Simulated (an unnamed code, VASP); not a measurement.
**Two plane-wave programs on Zr2Si2C**

```xyz
5
Lattice="4.5445 0.0000 -0.0055 0.0000 3.1712 0.0000 -1.0863 0.0000 5.3923" Properties=species:S:1:pos:R:3 pbc="T T T"
Zr    0.1125    1.5856    1.2174
Zr    1.2973    0.0000    4.0713
Si    3.5678    1.5856    3.9190
Si    2.3231    0.0000    1.4242
C     3.6170    0.0000    2.8323
```

Change from the starting cell: the structure that the rattled cell fell into.

Alike in both runs: functional PBE; k mesh 8 × 12 × 8; occupations gaussian, width 0.1 eV; no spin polarisation.

The unnamed code relaxed the structure, and its values are those at the end. VASP's run is a single point on that final structure, the one shown.

```csv
,VASP,unnamed code
version,VASP 6.6.1,unnamed code
potentials or method,"VASP PAW PBE potentials, release 64 (Zr_sv, Si, C)","scalar-relativistic, plane waves, PAW"
plane-wave cutoff (eV),520,420
valence electrons in the cell,36,36
```

|  | VASP | unnamed code | unnamed code less VASP |
| --- | --- | --- | --- |
| gap on the k mesh at the Fermi level (eV) | none | none | - |
| pressure (GPa) | 0.0 | 0.0 | -0.05 |
| rms of the force components (eV/Å) | 0.003 | 0.001 | -0.0026 |

A gap of «none» marks a metal or a gap that the smearing closes.

How long it took:

- unnamed code: 86 s of wall time on 1 thread of an AMD EPYC 9R45 (Zen 5), started by `dft run input.yaml --threads 1 --pin off --max-ram 2560MiB --backend cpu --events-out ev --progress --plain --runs-dir out`.

Each run was timed once on a shared host, so it is rough. The unnamed code's time covers its whole relaxation, of 7 steps. The unnamed code was a development build. These times show the scale of the cost.
